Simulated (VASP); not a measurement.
Wanted: the native input for a VASP 6.6.1 run.

```yaml
Task: single point
Functional: PBE
Dispersion: D3(BJ)
Potentials_or_basis: VASP PAW PBE potentials, release 64 (Si, C)
Cutoff: 600 eV
k_mesh: 16 × 16 × 16
Occupations: gaussian, width 0.02 eV
Spin: no spin polarisation
Dipole_correction: no
Further_INCAR_settings: ALGO = Normal; EDIFF = 1e-06; NBANDS = 11
```

The structure of SiC lies in POSCAR:

```
SiC
1.0
    0.0000000000      2.1743180425      2.1743180425
    2.1743180425      0.0000000000      2.1743180425
    2.1743180425      2.1743180425      0.0000000000
Si C
1 1
Direct
    0.0000000000      0.0000000000      0.0000000000
    0.2500000000      0.2500000000      0.2500000000
```

These files were run (other wordings do the same):

INCAR

```
SYSTEM = SiC
ALGO = Normal
EDIFF = 1E-6
ENCUT = 600
GGA = PE
GGA_COMPAT = .False.
ISIF = 2
ISMEAR = 0
IVDW = 12
LASPH = .True.
LCHARG = .True.
LELF = .True.
LREAL = .False.
LVHAR = .True.
LWAVE = .False.
NBANDS = 11
NELM = 120
PREC = Accurate
SIGMA = 0.02
```

KPOINTS

```
k-points
0
Gamma
  16 16 16
  0 0 0
```

Potentials or basis: VASP PAW PBE potentials, release 64 (Si, C).

Command:

```sh
$ cat potpaw_PBE.64/Si/POTCAR potpaw_PBE.64/C/POTCAR > POTCAR
$ mpirun -np 1 vasp_std > vasp.out
```

Results of the run:

```yaml
Pressure: -0.2 GPa
Band_gap_on_the_k_mesh: 1.35 eV (least direct gap 4.55 eV)
Dispersion_energy_per_atom: -0.303 eV
```

It took 45 s on 1 thread of Intel Xeon 8481C, with other jobs on the host, peak memory 0.19 GiB.
